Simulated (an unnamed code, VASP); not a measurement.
SrMg3O4: VASP beside the unnamed code

File INCAR:

```
SYSTEM = SrMg3O4
PREC     = Accurate       ! precision mode
ENCUT    = 600            ! plane-wave cutoff, eV
EDIFF    = 1E-6           ! SCF threshold, eV
ISMEAR   = 0              ! smearing method
SIGMA    = 0.05           ! smearing width, eV
LREAL    = .False.        ! projectors in reciprocal space
LASPH    = .True.         ! aspherical terms in the spheres
NELM     = 100            ! most SCF steps
ALGO     = Normal         ! electronic algorithm
ISIF     = 3              ! what is computed and relaxed
LWAVE    = .False.        ! write WAVECAR
LCHARG   = .False.        ! write CHGCAR
GGA      = PS             ! functional
IBRION   = 2              ! ionic algorithm
NSW      = 100            ! ionic steps
EDIFFG   = -0.008         ! ionic threshold
```

Contents of KPOINTS:

```
regular mesh
0
Gamma
  8 8 4
  0 0 0
```

POSCAR

```
SrMg3O4
1.0
    3.2586270012      0.0000000000      0.0000000000
    0.0000000000      3.2586270012      0.0000000000
    0.0000000000      0.0000000000      8.8752272716
Sr Mg O
1 3 4
Direct
    0.0000000000      0.0000000000     -0.0000498544
    0.5000000000      0.5000000000      0.7240575568
    0.0000000000      0.0000000000      0.4974558204
    0.5000000000      0.5000000000      0.2676644528
    0.0000000000      0.0000000000      0.2746431168
    0.5000000000      0.5000000000      0.0169009756
    0.0000000000      0.0000000000      0.7254993964
    0.5000000000      0.5000000000      0.4996701235
```

Input for the unnamed code:

```yaml
crystal:
  lattice:
    - [3.2586270012, 0.0, 0.0]
    - [0.0, 3.2586270012, 0.0]
    - [0.0, 0.0, 8.8752272716]
  atoms:
    - { symbol: Sr, position: [0.0, 0.0, -4.98544e-05] }
    - { symbol: Mg, position: [0.5, 0.5, 0.7240575568] }
    - { symbol: Mg, position: [0.0, 0.0, 0.4974558204] }
    - { symbol: Mg, position: [0.5, 0.5, 0.2676644528] }
    - { symbol: O, position: [0.0, 0.0, 0.2746431168] }
    - { symbol: O, position: [0.5, 0.5, 0.0169009756] }
    - { symbol: O, position: [0.0, 0.0, 0.7254993964] }
    - { symbol: O, position: [0.5, 0.5, 0.4996701235] }
basis:
  ecutwfc: 420
kpoints:
  mp_grid: { grid: [8, 8, 4] }
hamiltonian:
  xc: pbesol
scf:
  occupations: { method: gaussian, width: 0.05 }
output:
  forces: true
  stress: true
  eigenvalues: true
relax:
  adjacent_minimum: "off"
  f_tol: 0.008
  max_steps: 80
  cell: { stress_tol: 0.08 }
```

Alike in both runs: task relaxation of cell and atoms; functional PBEsol; k mesh 8 × 8 × 4; occupations gaussian, width 0.05 eV; no spin polarisation.

|  | VASP | unnamed code |
| --- | --- | --- |
| version | VASP 6.6.1 | unnamed code |
| potentials or method | VASP PAW PBE potentials, release 64 (Sr_sv, Mg, O) | scalar-relativistic, plane waves, PAW |
| plane-wave cutoff (eV) | 600 | 420 |
| valence electrons in the cell | 40 | 64 |

VASP gave:

| Quantity | Value |
| --- | --- |
| gap on the k mesh at the Fermi level, each at its own relaxed structure (eV) | 1.77 |
| relaxed volume (Å³/atom) | 11.81 |
| relaxed length of the cell vector where the two differ most in proportion (Å) | 9.481 |

Problem. Which values does the unnamed code return?

Solution. gap on the k mesh at the Fermi level, each at its own relaxed structure (eV): 1.85; relaxed volume (Å³/atom): 11.81; relaxed length of the cell vector where the two differ most in proportion (Å): 9.439.

VASP's potentials were made for PBE, not for PBEsol. VASP's potentials hold 40 valence electrons a cell and the unnamed code's 64, so a difference there can come from the potentials and not from the codes.

Cost of the runs:

|  | VASP | unnamed code |
| --- | --- | --- |
| wall time | not given | 136 s |
| run on | 1 core | 2 threads |
| processor | Intel Xeon Platinum 8488C (Sapphire Rapids) | Arm Neoverse V1 |
| launch command | `mpirun -np 1 vasp_std > vasp.out` | `dft run input.yaml --threads 2 --pin off --max-ram 5120MiB --backend cpu --events-out ev --progress --plain --runs-dir out` |

Each time is that of a single run on a shared host, so it is rough. The unnamed code's time covers its whole relaxation, of 14 steps. The unnamed code was a development build.
